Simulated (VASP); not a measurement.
# SbWSe3 in VASP: notebook

Runs on SbWSe3. Level: PBE. Tasks: single point.

Everything below comes from runs of VASP 6.6.1. Logs are shortened: lines on timing, memory, paths and dates and some standing lists are left out, and cuts for length are marked.

### Step 1. The cell of the first run

It takes space group P4mm (No. 99, tetragonal). The conventional cell has a = 4.699 Å, b = 4.699 Å, c = 4.758 Å, α = 90.00°, β = 90.00°, γ = 90.00°. Within 4.3 Å of Sb (site symmetry 4mm) lie 12 Se at 3.29 to 3.39 Å and 8 W at 4.05 to 4.13 Å. Within 2.9 Å of W (site symmetry 4mm) lie 6 Se at 2.19 to 2.57 Å. Se (site symmetry 4mm) has 2 W at 2.19 to 2.57 Å within 2.9 Å. Se (site symmetry 2mm) has 2 W at 2.35 Å within 3.1 Å.

### Step 2. Single point, PBE, collinear spin, zero start

INCAR reads:

```
  PREC = Accurate
  ENCUT = 500
  EDIFF = 1E-6
  ISMEAR = 0
  SIGMA = 0.1
  LREAL = False
  LASPH = True
  NELM = 200
  ALGO = Normal
  ISIF = 2
  LWAVE = False
  LCHARG = True
  ISPIN = 2
  MAGMOM = 0 0 0 0 0
  LORBIT = 11
  LMAXMIX = 4
  GGA = PE
  LELF = True
  LVHAR = True
  NBANDS = 30
  GGA_COMPAT = False
```

KPOINTS reads:

```
Automatic mesh
0
Gamma
  4 4 4
```

POSCAR reads:

```
SbWSe3
1.0
    4.6993419216      0.0000000000      0.0000000000
    0.0000000000      4.6993419216      0.0000000000
    0.0000000000      0.0000000000      4.7582309181
Sb W Se
1 1 3
Direct
    0.0000000000      0.0000000000      0.0000000000
    0.5000000000      0.5000000000      0.5150000000
    0.5000000000      0.5000000000      0.9750000000
    0.0000000000      0.5000000000      0.4850000000
    0.5000000000      0.0000000000      0.4850000000
```

Potentials or basis: VASP PAW PBE potentials, release 64 (Sb, W_sv, Se).

Command:

```
$ cat potpaw_PBE.64/Sb/POTCAR potpaw_PBE.64/W_sv/POTCAR potpaw_PBE.64/Se/POTCAR > POTCAR
$ mpirun -np 1 vasp_std > vasp.out
```

OUTCAR:

```text
PREC = Accurate
   ENCUT = 500
   EDIFF = 1E-6
   ISMEAR = 0
   LREAL = False
   LASPH = True
   NELM = 200
   ISIF = 2
   ISPIN = 2
   LORBIT = 11
   GGA = PE

 ion  position               nearest neighbor table
   1  0.000  0.000  0.000-
   2  0.500  0.500  0.515-   3 2.19   4 2.35   5 2.35   5 2.35   4 2.35   3 2.57
   3  0.500  0.500  0.975-   2 2.19   2 2.57
   4  0.000  0.500  0.485-   2 2.35   2 2.35
   5  0.500  0.000  0.485-   2 2.35   2 2.35

  LATTYP: Found a simple tetragonal cell.
 ALAT       =     4.6993419216
 C/A-ratio  =     1.0125313283

  Lattice vectors:

 A1 = (   4.6993419216,   0.0000000000,   0.0000000000)
 A2 = (   0.0000000000,   4.6993419216,   0.0000000000)
 A3 = (   0.0000000000,   0.0000000000,   4.7582309181)

Analysis of symmetry for initial positions (statically):
=====================================================================
 Subroutine PRICEL returns:
 Original cell was already a primitive cell.

 Routine SETGRP: Setting up the symmetry group for a
 simple tetragonal supercell.

 Subroutine GETGRP returns: Found  8 space group operations
 (whereof  8 operations were pure point group operations)
 out of a pool of 16 trial point group operations.

The static configuration has the point symmetry C_4v.

Analysis of symmetry for dynamics (positions and initial velocities):
=====================================================================
 Subroutine PRICEL returns:
 Original cell was already a primitive cell.

 Routine SETGRP: Setting up the symmetry group for a
 simple tetragonal supercell.

 Subroutine GETGRP returns: Found  8 space group operations
 (whereof  8 operations were pure point group operations)
 out of a pool of 16 trial point group operations.

The dynamic configuration has the point symmetry C_4v.

Analysis of structural, dynamic, and magnetic symmetry:
=====================================================================
 Subroutine PRICEL returns:
 Original cell was already a primitive cell.

 Routine SETGRP: Setting up the symmetry group for a
 simple tetragonal supercell.

 Subroutine GETGRP returns: Found  8 space group operations
 (whereof  8 operations were pure point group operations)
 out of a pool of 16 trial point group operations.

The overall configuration has the point symmetry C_4v.

 Subroutine INISYM returns: Found  8 space group operations
 (whereof  8 operations are pure point group operations),
 and found     1 'primitive' translations

----------------------------------------------------------------------------------------

                                     Primitive cell

  volume of cell :     105.0799

  direct lattice vectors                    reciprocal lattice vectors
     4.699341922  0.000000000  0.000000000     0.212795752  0.000000000  0.000000000
     0.000000000  4.699341922  0.000000000     0.000000000  0.212795752  0.000000000
     0.000000000  0.000000000  4.758230918     0.000000000  0.000000000  0.210162142

  length of vectors
     4.699341922  4.699341922  4.758230918     0.212795752  0.212795752  0.210162142

  position of ions in fractional coordinates (direct lattice)
     0.000000000  0.000000000  0.000000000
     0.500000000  0.500000000  0.515000000
     0.500000000  0.500000000  0.975000000
     0.000000000  0.500000000  0.485000000
     0.500000000  0.000000000  0.485000000

  ion indices of the primitive-cell ions
   primitive index   ion index
                 1           1
                 2           2
                 3           3
                 4           4
                 5           5

----------------------------------------------------------------------------------------

 KPOINTS: Automatic mesh

Automatic generation of k-mesh.
 Grid dimensions read from file:
 generate k-points for:    4    4    4

 Generating k-lattice:

  Cartesian coordinates                     Fractional coordinates (reciprocal lattice)
     0.053198938  0.000000000  0.000000000     0.250000000  0.000000000  0.000000000
     0.000000000  0.053198938  0.000000000     0.000000000  0.250000000  0.000000000
     0.000000000  0.000000000  0.052540535     0.000000000  0.000000000  0.250000000

  Length of vectors
     0.053198938  0.053198938  0.052540535

  Shift w.r.t. Gamma in fractional coordinates (k-lattice)
     0.000000000  0.000000000  0.000000000

 Subroutine IBZKPT returns following result:
 ===========================================

 Found     18 irreducible k-points:

 Following reciprocal coordinates:
            Coordinates               Weight
  0.000000  0.000000  0.000000      1.000000
  0.250000  0.000000  0.000000      4.000000
  0.500000  0.000000  0.000000      2.000000
  0.250000  0.250000  0.000000      4.000000
  0.500000  0.250000  0.000000      4.000000
  0.500000  0.500000  0.000000      1.000000
[... 10 lines left out ...]
  0.500000  0.250000  0.500000      4.000000
  0.500000  0.500000  0.500000      1.000000
   k-points           NKPTS =     18   k-points in BZ     NKDIM =     18   number of bands    NBANDS=     30
   number of dos      NEDOS =    301   number of ions     NIONS =      5
   total plane-waves  NPLWV =  46656
   dimension x,y,z NGX =    36 NGY =   36 NGZ =   36
   dimension x,y,z NGXF=    72 NGYF=   72 NGZF=   72
   ions per type =               1   1   3
   NGX,Y,Z   is equivalent  to a cutoff of  12.74, 12.74, 12.58 a.u.
   NGXF,Y,Z  is equivalent  to a cutoff of  25.47, 25.47, 25.16 a.u.
 SYSTEM =  unknown system
   PREC   = accura    normal or accurate (medium, high low for compatibility)
   ISTART =      0    job   : 0-new  1-cont  2-samecut
   ICHARG =      2    charge: 1-file 2-atom 10-const
   ISPIN  =      2    spin polarized calculation?
   LNONCOLLINEAR =      F non collinear calculations
   LSORBIT =      F    spin-orbit coupling
   LASPH  =      T    aspherical Exc in radial PAW
   ENCUT  =  500.0 eV  36.75 Ry    6.06 a.u.   8.57  8.57  8.68*2*pi/ulx,y,z
   NELM   =    200;   NELMIN=  2; NELMDL= -5     # of ELM steps
   EDIFF  = 0.1E-05   stopping-criterion for ELM
   LREAL  =      F    real-space projection
   EDIFFG = 0.1E-04   stopping-criterion for IOM
   NSW    =      0    number of steps for IOM
   IBRION =     -1    ionic relax: 0-MD 1-quasi-New 2-CG
   NFREE  =      0    steps in history (QN), initial steepest desc. (CG)
   ISIF   =      2    stress and relaxation
   ISYM   =      2    0-nonsym 1-usesym 2-fastsym
   POTIM  = 0.5000    time-step for ionic-motion
   TEBEG  =    0.0;   TEEND  =   0.0 temperature during run
   PSTRESS=    0.0 pullay stress
   NELECT =      37.0000    total number of electrons
   NUPDOWN=      -1.0000    fix difference up-down
   EMIN   =  10.00;   EMAX   =-10.00  energy-range for DOS
   EFERMI =   0.00;   METHOD = LEGACY
   ISMEAR =     0;   SIGMA  =   0.10  broadening in eV -4-tet -1-fermi 0-gaus
   EFERMI_NEDOS =   21; number of points for ismear=-14 and -15
   IALGO  =     38    algorithm
   IMIX   =      4    mixing-type and parameters
     AMIX     =   0.40;   BMIX     =  1.00
     AMIX_MAG =   1.60;   BMIX_MAG =  1.00
  volume/ion in A,a.u.               =      21.02       141.82
  Fermi-wavevector in a.u.,A,eV,Ry     =   1.156029  2.184579 18.182879  1.336404
  Thomas-Fermi vector in A             =   2.292653
   LORBIT       =     11    0 simple, 1 ext, 2 COOP (PROOUT), +10 PAW based schemes
   GGA     = PE    functional components
   LHFCALC =     F    Hartree Fock is set to
   AEXX    =    0.0000 exact exchange contribution
   IVDW    =     0    specifies the selected vdW correction
   LEPSILON=     F    determine dielectric tensor
   LRPA    =     F    only Hartree local field effects (RPA)
 spin polarized calculation
 Gauss-broadening in eV      SIGMA  =   0.10
  energy-cutoff  :      500.00
  volume of cell :      105.08
 maximum number of plane-waves:      2690
 NGX is ok and might be reduce to    36

 number of electron      37.0000001 magnetization       0.0000126

 number of electron      37.0000001 magnetization      -0.0000730

 Free energy of the ion-electron system (eV)
  ---------------------------------------------------
  ext. energy  EPLUGINS =         0.00000000
  ---------------------------------------------------
  free energy    TOTEN  =       -24.58137876 eV

  energy without entropy =      -24.54650772  energy(sigma->0) =      -24.56394324

 E-fermi :   7.1161     XC(G=0): -10.7159

 val. band max:        7.1126904718   @ k =   0.5000   0.5000   0.5000
 cond. band min:       7.1195587238   @ k =   0.2500   0.0000   0.0000
 fundamental gap:      0.0068682520
 Fermi energy:         7.1161461255

 spin component 1

 k-point     1 :       0.0000    0.0000    0.0000
  band No.  band energies     occupation
      1     -67.4436      1.00000
      2     -31.8980      1.00000
      3     -31.8450      1.00000
      4     -31.8450      1.00000
      5      -8.5027      1.00000
      6      -6.4236      1.00000
[... 583 lines left out ...]
     29      15.6993      0.00000
     30      15.6993      0.00000
 Fermi energy:         7.1161461255

 spin component 2

 k-point     1 :       0.0000    0.0000    0.0000
  band No.  band energies     occupation
      1     -67.4436      1.00000
      2     -31.8981      1.00000
      3     -31.8450      1.00000
      4     -31.8450      1.00000
      5      -8.5027      1.00000
      6      -6.4236      1.00000
[... 583 lines left out ...]
     29      15.6993      0.00000
     30      15.6993      0.00000

------------------------ aborting loop because EDIFF is reached ----------------------------------------

  FORCE on cell =-STRESS in cart. coord.  units (eV):
  Direction    XX          YY          ZZ          XY          YZ          ZX
  --------------------------------------------------------------------------------------
  -------------------------------------------------------------------------------------
  Total       12.0526325     12.0526325     14.2902434      0.0000000      0.0000000      0.0000000
  in kB      183.7692710    183.7692710    217.8866409      0.0000000      0.0000000      0.0000000
  external PRESSURE =     195.1417276 kB  Pullay stress =       0.0000000 kB

 VOLUME and BASIS-vectors are now :
 -----------------------------------------------------------------------------
  energy-cutoff  :      500.00
  volume of cell :      105.08
      direct lattice vectors                 reciprocal lattice vectors
     4.699341922  0.000000000  0.000000000     0.212795752  0.000000000  0.000000000
     0.000000000  4.699341922  0.000000000     0.000000000  0.212795752  0.000000000
     0.000000000  0.000000000  4.758230918     0.000000000  0.000000000  0.210162142

 POSITION                                       TOTAL-FORCE (eV/Angst)
 -----------------------------------------------------------------------------------
      0.00000      0.00000      0.00000         0.000000      0.000000      0.570342
      2.34967      2.34967      2.45049        -0.000000     -0.000000     -3.425947
      2.34967      2.34967      4.63928         0.000000      0.000000      4.425067
      0.00000      2.34967      2.30774         0.000000      0.000000     -0.784732
      2.34967      0.00000      2.30774         0.000000      0.000000     -0.784732
 -----------------------------------------------------------------------------------
    total drift:                                0.000000      0.000000     -0.000074

  FREE ENERGIE OF THE ION-ELECTRON SYSTEM (eV)
  ---------------------------------------------------
  free  energy   TOTEN  =       -24.5813787586 eV

  energy  without entropy=      -24.5465077188  energy(sigma->0) =      -24.56394324

 total charge

# of ion       s       p       d       tot
------------------------------------------
    1        1.265   0.972   0.023   2.260
    2        2.360   6.364   3.649  12.373
    3        1.479   2.405   0.086   3.970
    4        1.473   2.398   0.078   3.949
    5        1.473   2.398   0.078   3.949
--------------------------------------------------
tot          8.051  14.538   3.913  26.502

 magnetization (x)

# of ion       s       p       d       tot
------------------------------------------
    1        0.000  -0.000  -0.000  -0.000
    2       -0.000  -0.000  -0.000  -0.000
    3        0.000  -0.000  -0.000  -0.000
    4       -0.000  -0.000  -0.000  -0.000
    5       -0.000  -0.000  -0.000  -0.000
--------------------------------------------------
tot         -0.000  -0.000  -0.000  -0.000
```

Wall time 2 min (1 thread of Intel Xeon 8481C, shared host); peak memory 0.29 GiB.

Results:

```yaml
Free_energy: -24.5814 eV
Pressure: 19.5 GPa
Largest_force: 4.425 eV/Å
Net_moment: 0.00 μB per cell
Valence_electrons_inside_the_program's_atomic_spheres: Sb 2.26; W 12.37; Se 3.97, 3.95 (each value once)
```

Forces in eV/Å, atoms in the order of the input:
```
Sb   0.000  0.000  0.570
W    0.000  0.000 -3.426
Se   0.000  0.000  4.425
Se   0.000  0.000 -0.785
Se   0.000  0.000 -0.785
```

Levels at points of the mesh, in eV from the Fermi level:
Spin up:
```tsv
k point	band 16	band 17	band 18	band 19	band 20	band 21
(0.00, 0.00, 0.00)	-1.69	-1.69	-1.67	-0.90	-0.90	1.09
(0.50, 0.00, 0.00)	-1.93	-1.44	-0.93	-0.50	0.19	0.22
(0.50, 0.50, 0.00)	-3.40	-0.90	-0.01	1.40	1.49	1.49
(0.00, 0.00, 0.50)	-1.91	-1.20	-1.20	-0.91	0.23	0.23
(0.50, 0.00, 0.50)	-3.44	-0.84	-0.13	1.57	1.60	1.62
(0.50, 0.50, 0.50)	-0.07	0.00	0.00	0.04	0.08	4.09
```
Spin down:
```tsv
k point	band 15	band 16	band 17	band 18	band 19	band 20	band 21	band 22
(0.00, 0.00, 0.00)	-1.97	-1.69	-1.69	-1.67	-0.90	-0.90	1.09	1.14
(0.50, 0.00, 0.00)	-2.57	-1.93	-1.44	-0.93	-0.50	0.19	0.22	1.34
(0.50, 0.50, 0.00)	-3.91	-3.40	-0.90	-0.01	1.40	1.49	1.49	1.85
(0.00, 0.00, 0.50)	-1.98	-1.91	-1.20	-1.20	-0.91	0.23	0.23	1.24
(0.50, 0.00, 0.50)	-3.99	-3.44	-0.84	-0.13	1.57	1.60	1.62	1.63
(0.50, 0.50, 0.50)	-0.07	-0.07	0.00	0.00	0.04	0.08	4.09	4.18
```

Caveat: the cell stands under pressure; no moment was typed at the start, so none could form; spin-orbit coupling is left out, which moves the levels of the heavy elements; forces of over 1 eV/Å act on the atoms, so gaps and moduli don't describe the material at rest.

(Continued in part 2 of 2.)
